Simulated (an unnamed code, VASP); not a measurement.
Two plane-wave programs on Zr2Pb3C3

```xyz
8
Lattice="4.6991 0.0000 0.0000 0.0000 3.6188 0.0000 0.0000 0.0000 8.6625" Properties=species:S:1:pos:R:3 pbc="T T T"
Zr    0.0000    0.0000    1.3789
Zr    0.0000    0.0000    7.2836
Pb    2.3496    1.8094    2.1315
Pb    2.3496    1.8094    6.5310
Pb    0.0000    1.8094    4.3312
C     0.0000    1.8094    0.0000
C     2.3496    0.0000    4.3312
C     2.3496    0.0000    0.0000
```

Change from the starting cell: species swapped into the Zr2Pd3Rh3 type (Pmmm, No. 47).

Alike in both runs: functional PBE; k mesh 4 × 4 × 2; occupations gaussian, width 0.2 eV; no spin polarisation.

The unnamed code relaxed the structure, and its values are those at the end. VASP's run is a single point on that final structure, the one shown.

```csv
,VASP,unnamed code
version,VASP 6.6.1,unnamed code
potentials or method,"VASP PAW PBE potentials, release 64 (Zr_sv, Pb_d, C)","scalar-relativistic, plane waves, PAW"
plane-wave cutoff (eV),600,420
valence electrons in the cell,78,78
```

|  | VASP | unnamed code | unnamed code less VASP |
| --- | --- | --- | --- |
| gap on the k mesh at the Fermi level (eV) | none | none | - |
| pressure (GPa) | -0.1 | -0.1 | -0.03 |
| rms of the force components (eV/Å) | 0.009 | 0.004 | -0.0045 |

A gap of «none» marks a metal or a gap that the smearing closes.

The k mesh is coarse, so the values compare programs but aren't converged. Neither program's run includes spin-orbit coupling.

Time and hardware:

- unnamed code: 132 s of wall time on 1 thread of an Intel Xeon Platinum 8488C (Sapphire Rapids), started by `dft run input.yaml --threads 1 --pin off --max-ram 2560MiB --backend cpu --events-out ev --progress --plain --runs-dir out`.

Each time is that of a single run on a shared host, so it is rough. The unnamed code's time covers its whole relaxation, of 12 steps. The unnamed code was a development build.
